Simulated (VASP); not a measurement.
Set up this calculation in VASP 6.6.1, as the native input.

```
Task                   : single point
Functional             : PBEsol
Potentials or basis    : VASP PAW PBE potentials, release 64 (Pa, Te)
Cutoff                 : 520 eV
k mesh                 : 6 × 6 × 6
Occupations            : gaussian, width 0.05 eV
Spin                   : collinear spin
Starting moments       : [2.0, 0.0] μB
Dipole correction      : no
Further INCAR settings : ALGO = Normal; EDIFF = 1e-07; NBANDS = 20
```

The structure of PaTe lies in POSCAR:

```
PaTe
1.0
    3.9682879170      0.0000000000      0.0000000000
    0.0000000000      3.9682879170      0.0000000000
    0.0000000000      0.0000000000      3.9682879170
Pa Te
1 1
Direct
    0.0000000000      0.0000000000      0.0000000000
    0.5000000000      0.5000000000      0.5000000000
```

One way to write it, as run:

INCAR

```
PREC = Accurate
ENCUT = 520
EDIFF = 1E-7
ISMEAR = 0
SIGMA = 0.05
LREAL = F
LASPH = T
NELM = 150
ALGO = Normal
ISIF = 2
LWAVE = F
LCHARG = F
ISPIN = 2
MAGMOM = 2 0
LORBIT = 11
LMAXMIX = 6
GGA = PS
NBANDS = 20
```

KPOINTS

```
Automatic mesh
0
Gamma
  6 6 6
```

Potentials or basis: VASP PAW PBE potentials, release 64 (Pa, Te).

The run is started by

```bash
$ cat potpaw_PBE.64/Pa/POTCAR potpaw_PBE.64/Te/POTCAR > POTCAR
$ mpirun -np 1 vasp_std > vasp.out
```

It gave:

```json
{"Pressure": "-13.1 GPa", "Net moment": "1.80 μB per cell", "Site moments": "Pa +1.44; Te -0.04 μB", "Valence electrons inside the program's atomic spheres": "Pa 10.36; Te 3.37"}
```

Caveat: the cell stands under tension; the PAW data sets were made with another functional, which shifts forces and pressure a little.

Run time: 33 s on 1 thread of AMD EPYC 9R45 (Zen 5) (shared host), peak memory 0.19 GiB.
